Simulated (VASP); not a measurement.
## MgO: single point with r2SCAN

Crystal: MgO.

```
Mg O
1.0
     0.00000    2.10220    2.10220
     2.10220    0.00000    2.10220
     2.10220    2.10220    0.00000
Mg O
1 1
Cartesian
  0.0000 0.0000 0.0000
  2.1022 2.1022 2.1022
```

| Quantity | Value |
| --- | --- |
| Program | VASP 6.6.1 |
| Task | single point |
| Functional | r2SCAN |
| Potentials or basis | VASP PAW PBE potentials, release 64 (Mg, O) |
| Cutoff | 660 eV |
| k mesh | 10 × 10 × 10 |
| Occupations | gaussian, width 0.01 eV |
| Spin | no spin polarisation |

| Item | Value |
| --- | --- |
| Pressure | -1.4 GPa |
| Band gap on the k mesh | 5.66 eV |

Levels at points of the mesh, in eV from the valence-band top:
| k point | band 1 | band 2 | band 3 | band 4 | band 5 | band 6 | band 7 | band 8 | band 9 |
| --- | --- | --- | --- | --- | --- | --- | --- | --- | --- |
| (0.00, 0.00, 0.00) | -18.23 | 0.00 | 0.00 | 0.00 | 5.66 | 16.87 | 16.87 | 16.87 | 21.03 |
| (0.50, 0.00, 0.00) | -16.97 | -4.63 | -0.68 | -0.68 | 8.84 | 13.87 | 17.48 | 17.48 | 22.46 |
| (0.50, 0.50, 0.00) | -16.71 | -4.12 | -1.38 | -1.38 | 10.05 | 11.13 | 14.35 | 20.46 | 20.46 |

Run time: 66 s on 1 thread of Intel Xeon 8481C, with other jobs on the host, peak memory 0.17 GiB.

Caveat: the PAW data sets were made with another functional, which shifts forces and pressure a little.
